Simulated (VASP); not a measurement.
Wanted: the native input for a VASP 6.6.1 run.

| Item | Value |
| --- | --- |
| Task | single point |
| Functional | PBE-based global hybrid with 50 % exact exchange |
| Potentials or basis | VASP PAW PBE potentials, release 64 (Cd, H) |
| Cutoff | 400 eV |
| k mesh | 4 × 4 × 4 |
| Occupations | fermi-dirac, width 0.02 eV |
| Spin | no spin polarisation |
| Dipole correction | no |
| Grid for exact exchange (PRECFOCK) | Normal |
| Share of exact exchange | 0.5 |
| Further INCAR settings | ALGO = Normal; EDIFF = 1e-06; NBANDS = 14 |

CdH2:

```
Cd H
1.0
     0.00000    2.52717    2.52717
     2.52717    0.00000    2.52717
     2.52717    2.52717    0.00000
Cd H
1 2
Direct
  0.00000 0.00000 0.00000
  0.25000 0.25000 0.25000
  0.75000 0.75000 0.75000
```

The input as run:

POSCAR

```
CdH2
1.0
    0.0000000000      2.5271675656      2.5271675656
    2.5271675656      0.0000000000      2.5271675656
    2.5271675656      2.5271675656      0.0000000000
Cd H
1 2
Direct
    0.0000000000      0.0000000000      0.0000000000
    0.2500000000      0.2500000000      0.2500000000
    0.7500000000      0.7500000000      0.7500000000
```

INCAR.step1

```
SYSTEM = CdH2
PREC = Accurate
ENCUT = 400
EDIFF = 1E-5
ISMEAR = -1
SIGMA = 0.02
LREAL = .FALSE.
LASPH = .TRUE.
NELM = 120
ALGO = Normal
ISIF = 2
LWAVE = .TRUE.
LCHARG = .FALSE.
NBANDS = 14
GGA = PE
GGA_COMPAT = .FALSE.
```

INCAR.step2

```
SYSTEM = CdH2
PREC = Accurate
ENCUT = 400
EDIFF = 1E-6
ISMEAR = -1
SIGMA = 0.02
LREAL = .FALSE.
LASPH = .TRUE.
NELM = 120
ALGO = Normal
ISIF = 2
LWAVE = .FALSE.
LCHARG = .FALSE.
GGA = PE
LHFCALC = .TRUE.
AEXX = 0.5
PRECFOCK = Normal
NBANDS = 14
ISTART = 1
GGA_COMPAT = .FALSE.
```

KPOINTS

```
Automatic mesh
0
G
  4 4 4
  0 0 0
```

Potentials or basis: VASP PAW PBE potentials, release 64 (Cd, H).

Run with:

```console
$ cat potpaw_PBE.64/Cd/POTCAR potpaw_PBE.64/H/POTCAR > POTCAR
$ cp INCAR.step1 INCAR
$ mpirun -np 1 vasp_std > vasp.out
$ cp INCAR.step2 INCAR
$ mpirun -np 1 vasp_std > vasp.out
```

It gave:

- Pressure: -1.4 GPa
- Band gap on the k mesh: 1.93 eV (least direct gap 2.47 eV)

Caveat: the k points lie up to 0.54 Å⁻¹ apart; the structure was generated, so it needn't be the stable form of CdH2; the PAW data sets were made with another functional, which shifts forces and pressure a little.

Wall time 4.4 min on 1 thread of Intel(R) Xeon(R) Processor (Emerald Rapids), on a shared host, peak memory 0.14 GiB.
